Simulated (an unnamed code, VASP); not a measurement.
## One calculation of MgH2, two programs

```
Mg H
1.0
     2.38233   -2.45723    0.00000
     2.38233    2.45723    0.00000
     0.00000    0.00000    4.49303
Mg H
2 4
Direct
  0.65608 0.34392 0.78564
  0.34392 0.65608 0.28564
  0.35729 0.15599 0.10712
  0.64271 0.84401 0.60712
  0.15599 0.35729 0.60712
  0.84401 0.64271 0.10712
```

Alike in both runs: task relaxation of cell and atoms; functional PBE; k mesh 6 × 6 × 4; occupations gaussian, width 0.1 eV; no spin polarisation.

```csv
,VASP,unnamed code
version,VASP 6.6.1,unnamed code
potentials or method,"VASP PAW PBE potentials, release 64 (Mg_sv, H)","scalar-relativistic, plane waves, PAW"
plane-wave cutoff (eV),840,420
valence electrons in the cell,24,24
```

|  | VASP | unnamed code | unnamed code less VASP |
| --- | --- | --- | --- |
| relaxed volume (Å³/atom) | 9.75 | 9.25 | -0.495 |
| relaxed length of the cell vector where the two differ most in proportion (Å) | 3.512 | 3.428 | -0.0846 |

Time and hardware:

- unnamed code: 18 s of wall time on 1 thread of an Intel Xeon Platinum 8488C (Sapphire Rapids), started by `dft run input.yaml --threads 1 --pin off --max-ram 2560MiB --backend cpu --events-out ev --progress --plain --runs-dir out`.

Each run was timed once on a shared host, so it is rough. The unnamed code's time covers its whole relaxation, of 9 steps. The unnamed code was a development build.
